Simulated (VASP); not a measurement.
A run of VASP 6.6.1:

INCAR

```
SYSTEM = Nb
PREC = Accurate
ENCUT = 500
EDIFF = 1E-7
ISMEAR = -1
SIGMA = 0.08
LREAL = .FALSE.
LASPH = .TRUE.
NELM = 120
ALGO = Normal
ISIF = 3
LWAVE = .FALSE.
LCHARG = .FALSE.
GGA = PE
IBRION = 2
NSW = 32
EDIFFG = -0.005
PSTRESS = 3900.0
GGA_COMPAT = .FALSE.
NELMIN = 4
```

File KPOINTS:

```
Automatic mesh
0
G
  20 20 20
  0 0 0
```

Contents of POSCAR:

```
Nb
1.0
    0.0000000000      1.6649135526      1.6649135526
    1.6649135526      0.0000000000      1.6649135526
    1.6649135526      1.6649135526      0.0000000000
Nb
1
Direct
    0.0000000000      0.0000000000      0.0000000000
```

Potentials or basis: VASP PAW PBE potentials, release 64 (Nb_sv).

Launch:

```bash
$ cat potpaw_PBE.64/Nb_sv/POTCAR > POTCAR
$ mpirun -np 1 vasp_std > vasp.out
```

Hardware: 1 thread of Intel(R) Xeon(R) Processor (Emerald Rapids) (shared host).

Q: Estimate the wall time of this run.

A: Run time: 60 s on 1 thread of Intel(R) Xeon(R) Processor (Emerald Rapids), on a shared host, peak memory 0.15 GiB. Counts: scf iterations 34, k points 256, ion steps 3.
